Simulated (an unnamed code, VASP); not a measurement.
## One calculation of NbAs, two programs

```
Nb As
1.0
     0.00000    2.48154    2.48154
     2.48154    0.00000    2.48154
     2.48154    2.48154    0.00000
Nb As
1 1
Cartesian
  0.0000 0.0000 0.0000
  2.4815 2.4815 2.4815
```

Change from the starting cell: volume scaled by 0.88, PAW files.

Alike in both runs: task single point; functional LDA; k mesh 14 × 14 × 14; occupations fermi-dirac, width 0.05 eV; no spin polarisation.

|  | VASP | unnamed code |
| --- | --- | --- |
| version | VASP 6.6.1 | unnamed code |
| potentials or method | VASP PAW LDA potentials, release 64 (Nb_sv, As) | PAW with the unnamed code's default frozen-core files, scalar-relativistic |
| plane-wave cutoff (eV) | 500 | 420 |
| valence electrons in the cell | 18 | 28 |

```csv
,VASP,unnamed code,unnamed code less VASP
pressure (GPa),28.7,28.1,-0.65
```

LDA's correlation is that of Perdew and Zunger in VASP and of Perdew and Wang (1992) in the unnamed code. Both programs put the cell under a high pressure, so it lies far from rest at this level. VASP's potentials hold 18 valence electrons a cell and the unnamed code's 28, so a difference there can come from the potentials and not from the codes.

Time and hardware:

|  | VASP | unnamed code |
| --- | --- | --- |
| wall time | not given | 5.3 s |
| run on | 1 core | 1 thread |
| processor | Intel Xeon 8259CL | Arm Neoverse V1 |
| launch command | `mpirun -np 1 vasp_std > vasp.out` | `dft run input.yaml --threads 1 --pin off --max-ram 2048MiB --backend cpu --events-out ev --progress --plain --runs-dir out` |

Each time is that of a single run on a host shared with other jobs, which can slow it. A time includes anything else that the run computed. The unnamed code was a development build. These times show the scale of the cost.
